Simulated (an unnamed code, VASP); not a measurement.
## Two plane-wave programs on AgPt24

```
Pt Ag
1.0
     5.54937    0.00000    0.00000
     2.77469    4.80590    0.00000
     0.00000    0.00000   30.59313
Pt Ag
24 1
Direct
  0.00001 0.00001 0.27227
  0.00001 0.49999 0.27227
  0.49999 0.00001 0.27227
  0.50000 0.50000 0.27250
  0.16667 0.16667 0.34904
  0.16650 0.66675 0.34907
  0.66675 0.16650 0.34907
  0.66675 0.66675 0.34907
  0.33340 0.33340 0.42498
  0.33340 0.83320 0.42498
  0.83320 0.33340 0.42498
  0.83333 0.83333 0.42469
  0.99999 0.99999 0.50047
  0.99999 0.50003 0.50047
  0.50003 0.99999 0.50047
  0.50000 0.50000 0.50078
  0.16667 0.16667 0.57699
  0.16652 0.66674 0.57649
  0.66674 0.16652 0.57649
  0.66674 0.66674 0.57649
  0.33062 0.33062 0.65358
  0.33062 0.83877 0.65358
  0.83877 0.33062 0.65358
  0.83333 0.83333 0.65355
  0.50000 0.50000 0.72542
```

Alike in both runs: functional PBE; k mesh 9 × 9 × 1; occupations gaussian, width 0.1 eV; no spin polarisation.

The unnamed code relaxed the structure, and its values are those at the end. VASP's run is a single point on that final structure, the one shown.

|  | VASP | unnamed code |
| --- | --- | --- |
| version | VASP 6.6.1 | unnamed code |
| potentials or method | VASP PAW PBE potentials, release 64 (Pt, Ag) | scalar-relativistic, plane waves, PAW |
| plane-wave cutoff (eV) | 520 | 420 |
| valence electrons in the cell | 251 | 451 |

```csv
,VASP,unnamed code,unnamed code less VASP
gap on the k mesh at the Fermi level (eV),none,none,-
rms of the force components (eV/Å),0.006,0.000,-0.0059
```

A gap of «none» marks a metal or a gap that the smearing closes. VASP's potentials hold 251 valence electrons a cell and the unnamed code's 451, so a difference there can come from the potentials and not from the codes. The unnamed code's warnings: xc potential rough in thin density.

Neither program's run includes spin-orbit coupling.

Cost of the runs:

|  | unnamed code | VASP |
| --- | --- | --- |
| wall time | 26 min | not given |
| run on | 4 threads | 1 MPI rank |
| processor | AMD EPYC (Zen 3) | AMD EPYC 7R13 (Zen 3) |
| GPUs | none | 1 NVIDIA H100 GPU |
| launch command | `dft run input.yaml --threads 4 --pin off --max-ram 12288MiB --backend cpu --events-out ev --progress --plain --runs-dir out` | `mpirun -np 1 vasp_std > vasp.out` |

Each run was timed once on a shared host, so it is rough. The unnamed code's time covers its whole relaxation, of 8 steps. The unnamed code was a development build.
